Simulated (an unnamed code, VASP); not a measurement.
**Zn2SeS in VASP and in the unnamed code**

Contents of INCAR:

```
PREC     = Accurate       # precision mode
ENCUT    = 500            # plane-wave cutoff, eV
EDIFF    = 1E-6           # SCF threshold, eV
ISMEAR   = 0              # smearing method
SIGMA    = 0.05           # smearing width, eV
LREAL    = F              # projectors in reciprocal space
LASPH    = T              # aspherical terms in the spheres
NELM     = 120            # most SCF steps
ALGO     = Normal         # electronic algorithm
ISIF     = 2              # what is computed and relaxed
LWAVE    = F              # write WAVECAR
LCHARG   = F              # write CHGCAR
GGA      = PS             # functional
NBANDS   = 26             # bands
GGA_COMPAT= F
```

KPOINTS

```
regular mesh
0
Gamma
  10 10 8
```

File POSCAR:

```
Zn2SeS
1.0
    3.9092870600      0.0000000000      0.0000000000
    0.0000000000      3.9092870600      0.0000000000
    0.0000000000      0.0000000000      5.5221151400
Zn Se S
2 1 1
Direct
    0.5000000000      0.0000000000      0.7630636300
    0.0000000000      0.5000000000      0.2369363700
    0.0000000000      0.0000000000      0.5000000000
    0.5000000000      0.5000000000      0.0000000000
```

Input for the unnamed code:

```yaml
crystal:
  lattice:
    - [3.90928706, 0.0, 0.0]
    - [0.0, 3.90928706, 0.0]
    - [0.0, 0.0, 5.52211514]
  atoms:
    - { symbol: Zn, position: [0.5, 0.0, 0.76306363] }
    - { symbol: Zn, position: [0.0, 0.5, 0.23693637] }
    - { symbol: Se, position: [0.0, 0.0, 0.5] }
    - { symbol: S, position: [0.5, 0.5, 0.0] }
basis:
  ecutwfc: 420
kpoints:
  mp_grid: { grid: [10, 10, 8] }
hamiltonian:
  xc: pbesol
scf:
  occupations: { method: gaussian, width: 0.05 }
output:
  forces: true
  eigenvalues: true
  eigenstates:
    nscf_kmesh: { grid: [26, 26, 18] }
    top_band: c6
    de_dk: true
    localisation: true
  stress: true
checkpoint:
  write: ck
  compress: false
  write_wavefunctions: false
  write_every: 100000
```

Alike in both runs: task single point; functional PBEsol; k mesh 10 × 10 × 8; occupations gaussian, width 0.05 eV; no spin polarisation.

```csv
,VASP,unnamed code
version,VASP 6.6.1,unnamed code
potentials or method,"VASP PAW PBE potentials, release 64 (Zn, Se, S)","scalar-relativistic, plane waves, PAW"
plane-wave cutoff (eV),500,420
valence electrons in the cell,36,46
```

|  | VASP | unnamed code | unnamed code less VASP |
| --- | --- | --- | --- |
| gap on the k mesh at the Fermi level (eV) | 1.49 | 1.49 | -0.003 |
| pressure (GPa) | -1.0 | -1.2 | -0.22 |
| rms of the force components (eV/Å) | 0.004 | 0.002 | -0.0020 |

VASP's potentials were made for PBE, not for PBEsol. Atom by atom the forces differ by 0.002 eV/Å (rms over components). VASP's potentials hold 36 valence electrons a cell and the unnamed code's 46, so a difference there can come from the potentials and not from the codes.

How long it took:

- unnamed code: 258 s of wall time on 1 thread of an Arm Neoverse V1, started by `dft run input.yaml --threads 1 --pin off --max-ram 3072MiB --backend cpu --events-out ev --progress --plain --runs-dir out`.

Each run was timed once on a shared host, so it is rough. A run may also have computed things that aren't shown. The unnamed code was a development build.
